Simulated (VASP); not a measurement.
# Ta2CN4 (P-42m) in VASP: further runs, part 2 of 2

VASP 6.6.1. Earlier steps stand in the parts before.

### 3 Single point, PBE

This run uses another cell than the first one, of 11.74 Å³/atom.

Input file INCAR:

```
SYSTEM = Ta2CN4
PREC = Accurate ; ENCUT = 600
EDIFF = 1E-6 ; ISMEAR = 0
SIGMA = 0.15 ; LREAL = .FALSE.
LASPH = .TRUE. ; NELM = 120
ALGO = Normal ; ISIF = 2
LWAVE = .FALSE. ; LCHARG = .FALSE.
GGA = PE ; NBANDS = 32
GGA_COMPAT = .FALSE.
```

Input file KPOINTS:

```
Automatic mesh
0
G
  3 3 3
  0 0 0
```

Input file POSCAR:

```
Ta2CN4
1.0
    4.6395969052      0.0000000000      0.0000000000
    0.0000000000      4.6395969052      0.0000000000
    0.0000000000      0.0000000000      3.8176587422
Ta C N
2 1 4
Direct
    0.0000000000      0.5000000000      0.5000000000
    0.5000000000      0.0000000000      0.5000000000
    0.0000000000      0.0000000000      0.0000000000
    0.8091345724      0.8091345724      0.2082681550
    0.1908654276      0.8091345724      0.7917318450
    0.1908654276      0.1908654276      0.2082681550
    0.8091345724      0.1908654276      0.7917318450
```

Potentials or basis: VASP PAW PBE potentials, release 64 (Ta_pv, C, N).

Launch:

```bash
$ cat potpaw_PBE.64/Ta_pv/POTCAR potpaw_PBE.64/C/POTCAR potpaw_PBE.64/N/POTCAR > POTCAR
$ mpirun -np 1 vasp_std > vasp.out
```

OUTCAR:

```text
SYSTEM = Ta2CN4
   PREC = Accurate
   ENCUT = 600
   EDIFF = 1E-6
   ISMEAR = 0
   LREAL = .FALSE.
   LASPH = .TRUE.
   NELM = 120
   ISIF = 2
   GGA = PE

 ion  position               nearest neighbor table
   1  0.000  0.500  0.500-   4 2.02   5 2.02   6 2.02   7 2.02   2 3.28   2 3.28   2 3.28   2 3.28

   2  0.500  0.000  0.500-   4 2.02   5 2.02   6 2.02   7 2.02   1 3.28   1 3.28   1 3.28   1 3.28

   3  0.000  0.000  0.000-   4 1.48   5 1.48   6 1.48   7 1.48
   4  0.809  0.809  0.208-   3 1.48   2 2.02   1 2.02
   5  0.191  0.809  0.792-   3 1.48   2 2.02   1 2.02
   6  0.191  0.191  0.208-   3 1.48   2 2.02   1 2.02
   7  0.809  0.191  0.792-   3 1.48   2 2.02   1 2.02

  LATTYP: Found a simple tetragonal cell.
 ALAT       =     4.6395969052
 C/A-ratio  =     0.8228427642

  Lattice vectors:

 A1 = (   4.6395969052,   0.0000000000,   0.0000000000)
 A2 = (   0.0000000000,   4.6395969052,   0.0000000000)
 A3 = (   0.0000000000,   0.0000000000,   3.8176587422)

Analysis of symmetry for initial positions (statically):
=====================================================================
 Subroutine PRICEL returns:
 Original cell was already a primitive cell.

 Routine SETGRP: Setting up the symmetry group for a
 simple tetragonal supercell.

 Subroutine GETGRP returns: Found  8 space group operations
 (whereof  8 operations were pure point group operations)
 out of a pool of 16 trial point group operations.

The static configuration has the point symmetry D_2d.

Analysis of symmetry for dynamics (positions and initial velocities):
=====================================================================
 Subroutine PRICEL returns:
 Original cell was already a primitive cell.

 Routine SETGRP: Setting up the symmetry group for a
[... 117 lines left out ...]
     AMIX_MAG =   1.60;   BMIX_MAG =  1.00
  volume/ion in A,a.u.               =      11.74        79.22
  Fermi-wavevector in a.u.,A,eV,Ry     =   1.349196  2.549610 24.767075  1.820329
  Thomas-Fermi vector in A             =   2.476802
   LORBIT       =      0    0 simple, 1 ext, 2 COOP (PROOUT), +10 PAW based schemes
   GGA     = PE    functional components
   LHFCALC =     F    Hartree Fock is set to
   AEXX    =    0.0000 exact exchange contribution
   IVDW    =     0    specifies the selected vdW correction
   LEPSILON=     F    determine dielectric tensor
   LRPA    =     F    only Hartree local field effects (RPA)
 non-spin polarized calculation
 Gauss-broadening in eV      SIGMA  =   0.15
  energy-cutoff  :      600.00
  volume of cell :       82.18
 maximum number of plane-waves:      2783
 NGX is ok and might be reduce to    40
   NGX = 19   NGY = 19   NGZ = 15

 number of electron      46.0000001 magnetization

 Free energy of the ion-electron system (eV)
  ---------------------------------------------------
  ext. energy  EPLUGINS =         0.00000000
  ---------------------------------------------------
  free energy    TOTEN  =       -67.00536237 eV

  energy without entropy =      -67.00163114  energy(sigma->0) =      -67.00349675

 E-fermi :   5.4586     XC(G=0): -11.2730

 val. band max:        5.2176459293   @ k =   0.3333   0.3333   0.3333
 cond. band min:       5.6781854153   @ k =   0.3333   0.0000   0.0000
 fundamental gap:      0.4605394860
 Fermi energy:         5.4586211604

 k-point     1 :       0.0000    0.0000    0.0000
  band No.  band energies     occupation
      1     -30.1979      2.00000
      2     -30.1979      2.00000
      3     -30.0803      2.00000
      4     -30.0094      2.00000
      5     -29.9311      2.00000
      6     -29.9311      2.00000
[... 199 lines left out ...]
     31       9.6362      0.00000
     32      11.7847      0.00000

------------------------ aborting loop because EDIFF is reached ----------------------------------------

  FORCE on cell =-STRESS in cart. coord.  units (eV):
  Direction    XX          YY          ZZ          XY          YZ          ZX
  --------------------------------------------------------------------------------------
  -------------------------------------------------------------------------------------
  Total        0.1707258      0.1707258     -0.1147756      0.0000000      0.0000000      0.0000000
  in kB        3.3285276      3.3285276     -2.2377045      0.0000000      0.0000000      0.0000000
  external PRESSURE =       1.4731169 kB  Pullay stress =       0.0000000 kB

 VOLUME and BASIS-vectors are now :
 -----------------------------------------------------------------------------
  energy-cutoff  :      600.00
  volume of cell :       82.18
      direct lattice vectors                 reciprocal lattice vectors
     4.639596905  0.000000000  0.000000000     0.215535966  0.000000000  0.000000000
     0.000000000  4.639596905  0.000000000     0.000000000  0.215535966  0.000000000
     0.000000000  0.000000000  3.817658742     0.000000000  0.000000000  0.261940647

 POSITION                                       TOTAL-FORCE (eV/Angst)
 -----------------------------------------------------------------------------------
      0.00000      2.31980      1.90883         0.000000      0.000000      0.000000
      2.31980      0.00000      1.90883         0.000000      0.000000      0.000000
      0.00000      0.00000      0.00000         0.000000      0.000000      0.000000
      3.75406      3.75406      0.79510        -0.014994     -0.014994     -0.027106
      0.88554      3.75406      3.02256         0.014994     -0.014994      0.027106
      0.88554      0.88554      0.79510         0.014994      0.014994     -0.027106
      3.75406      0.88554      3.02256        -0.014994      0.014994      0.027106
 -----------------------------------------------------------------------------------
    total drift:                                0.000000      0.000000     -0.000000

  FREE ENERGIE OF THE ION-ELECTRON SYSTEM (eV)
  ---------------------------------------------------
  free  energy   TOTEN  =       -67.0053623663 eV

  energy  without entropy=      -67.0016311424  energy(sigma->0) =      -67.00349675
```

Wall time 28 s (1 thread of Intel Xeon 8481C, shared host); peak memory 0.22 GiB.

What came out:

```yaml
Free_energy: -67.0054 eV
Pressure: 0.1 GPa
Largest_force: 0.034 eV/Å
Band_gap_on_the_k_mesh: 0.46 eV (least direct gap 0.79 eV)
```

Forces in eV/Å, atoms in the order of the input:
```
Ta   0.000  0.000  0.000
Ta   0.000  0.000  0.000
C    0.000  0.000  0.000
N   -0.015 -0.015 -0.027
N    0.015 -0.015  0.027
N    0.015  0.015 -0.027
N   -0.015  0.015  0.027
```

Stress tensor (GPa, compression positive):
```
 0.33  0.00  0.00
 0.00  0.33  0.00
 0.00  0.00 -0.22
```

Levels at points of the mesh, in eV from the valence-band top:
| k point | band 20 | band 21 | band 22 | band 23 | band 24 | band 25 | band 26 | band 27 |
| --- | --- | --- | --- | --- | --- | --- | --- | --- |
| (0.00, 0.00, 0.00) | -2.04 | -1.86 | -1.56 | -1.56 | 1.18 | 1.21 | 1.21 | 2.65 |

Caveat: the k points lie up to 0.55 Å⁻¹ apart; spin-orbit coupling is left out, which moves the levels of the heavy elements.
